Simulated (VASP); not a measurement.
Write the native input for VASP 6.6.1 that does the following.

```
Task                   : single point
Functional             : LDA
Potentials or basis    : VASP PAW LDA potentials, release 64 (Zr_sv, As)
Cutoff                 : 500 eV
k mesh                 : 10 × 10 × 10
Occupations            : gaussian, width 0.05 eV
Spin                   : no spin polarisation
Dipole correction      : no
Further INCAR settings : ALGO = Normal; EDIFF = 1e-06; NBANDS = 16
```

The structure of ZrAs lies in POSCAR:

```
ZrAs
1.0
    0.0000000000      3.0186837406      3.0186837406
    3.0186837406      0.0000000000      3.0186837406
    3.0186837406      3.0186837406      0.0000000000
Zr As
1 1
Direct
    0.0000000000      0.0000000000      0.0000000000
    0.2500000000      0.2500000000      0.2500000000
```

These files were run (other wordings do the same):

INCAR

```
SYSTEM = ZrAs
ALGO = Normal
EDIFF = 1E-6
ENCUT = 500
GGA = CA
GGA_COMPAT = .False.
ISIF = 2
ISMEAR = 0
LASPH = .True.
LCHARG = .True.
LELF = .True.
LREAL = .False.
LVHAR = .True.
LWAVE = .False.
NBANDS = 16
NELM = 120
PREC = Accurate
SIGMA = 0.05
```

KPOINTS

```
k-points
0
Gamma
  10 10 10
  0 0 0
```

Potentials or basis: VASP PAW LDA potentials, release 64 (Zr_sv, As).

Launch:

```bash
$ cat potpaw_LDA.64/Zr_sv/POTCAR potpaw_LDA.64/As/POTCAR > POTCAR
$ mpirun -np 1 vasp_std > vasp.out
```

Results of the run:

```
Pressure               : -3.5 GPa
Band gap on the k mesh : zero (an odd number of electrons rules out a gap without spin polarisation)
```

Caveat: the cell stands under tension; an odd number of electrons without spin polarisation forces a metal; a magnetic or distorted state may lie lower.

Wall time 14 s on 1 thread of Intel Xeon 8481C, with other jobs on the host, peak memory 0.18 GiB.
